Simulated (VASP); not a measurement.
Input of a VASP 6.6.1 run:

POSCAR

```
MnO
1.0
    3.3717009300      0.0000000000      0.0000000000
   -1.6858504600      2.9199786600      0.0000000000
    0.0000000000      0.0000000000      5.3855000000
Mn O
2 2
Direct
    0.3333333300      0.6666666700      0.0109600000
    0.6666666700      0.3333333300      0.5109600000
    0.3333333300      0.6666666700      0.3754700000
    0.6666666700      0.3333333300      0.8754700000
```

Contents of INCAR.step1:

```
SYSTEM = MnO
  ALGO = Normal
  EDIFF = 1E-4
  ENCUT = 520
  GGA = PE
  ISMEAR = -1
  ISPIN = 2
  LASPH = .TRUE.
  LCHARG = .FALSE.
  LDAU = .TRUE.
  LDAUJ = 0 0
  LDAUL = 2 -1
  LDAUTYPE = 2
  LDAUU = 2.4 0
  LMAXMIX = 4
  LREAL = .FALSE.
  LWAVE = .TRUE.
  MAGMOM = 4.5 0 0 0
  NBANDS = 31
  NELM = 150
  PREC = Accurate
  SIGMA = 0.05
```

INCAR.step2

```
SYSTEM = MnO
  ALGO = Normal
  EDIFF = 1E-6
  ENCUT = 520
  ISIF = 2
  ISMEAR = -1
  ISPIN = 2
  ISTART = 1
  LASPH = .TRUE.
  LCHARG = .FALSE.
  LDAU = .TRUE.
  LDAUJ = 0 0
  LDAUL = 2 -1
  LDAUPRINT = 1
  LDAUTYPE = 2
  LDAUU = 2.4 0
  LMAXMIX = 4
  LMIXTAU = .TRUE.
  LORBIT = 11
  LREAL = .FALSE.
  LWAVE = .FALSE.
  MAGMOM = 4.5 0 0 0
  METAGGA = R2SCAN
  NBANDS = 31
  NELM = 150
  PREC = Accurate
  SIGMA = 0.05
```

Contents of KPOINTS:

```
k-points
0
G
  6 6 4
  0 0 0
```

Potentials or basis: VASP PAW PBE potentials, release 64 (Mn_pv, O).

The run is started by

```console
$ cat potpaw_PBE.64/Mn_pv/POTCAR potpaw_PBE.64/O/POTCAR > POTCAR
$ cp INCAR.step1 INCAR
$ mpirun -np 1 vasp_std > vasp.out
$ cp INCAR.step2 INCAR
$ mpirun -np 1 vasp_std > vasp.out
```

Problem. What does it give for the net moment?

Solution. 4.00 μB per cell.

Problem. Estimate the band gap on the k mesh.

Solution. Zero (filled and empty bands touch).

Problem. Estimate the pressure.

Solution. 1.5 GPa.

Problem. What does it give for the site moments?

Solution. Mn +4.53, -0.90; O +0.01, +0.11 μB.

Eigenvalues of the final occupation matrices:
| site | spin | trace | eigenvalues |
| --- | --- | --- | --- |
| site 1 d | 1 | 4.72 | 0.94 0.94 0.94 0.95 0.95 |
| site 1 d | 2 | 0.26 | 0.03 0.03 0.06 0.06 0.09 |
| site 2 d | 1 | 2.06 | 0.05 0.05 0.10 0.93 0.93 |
| site 2 d | 2 | 2.95 | 0.08 0.08 0.93 0.93 0.93 |

Caveat: the stress differs along the axes, from -1 to 7 GPa; the PAW data sets were made with another functional, which shifts forces and pressure a little.

The r2SCAN+U single point behind this (4 atoms in its input) needed 5.4 min of wall time on one MPI rank of Intel Xeon 8481C. The host was shared with other jobs.
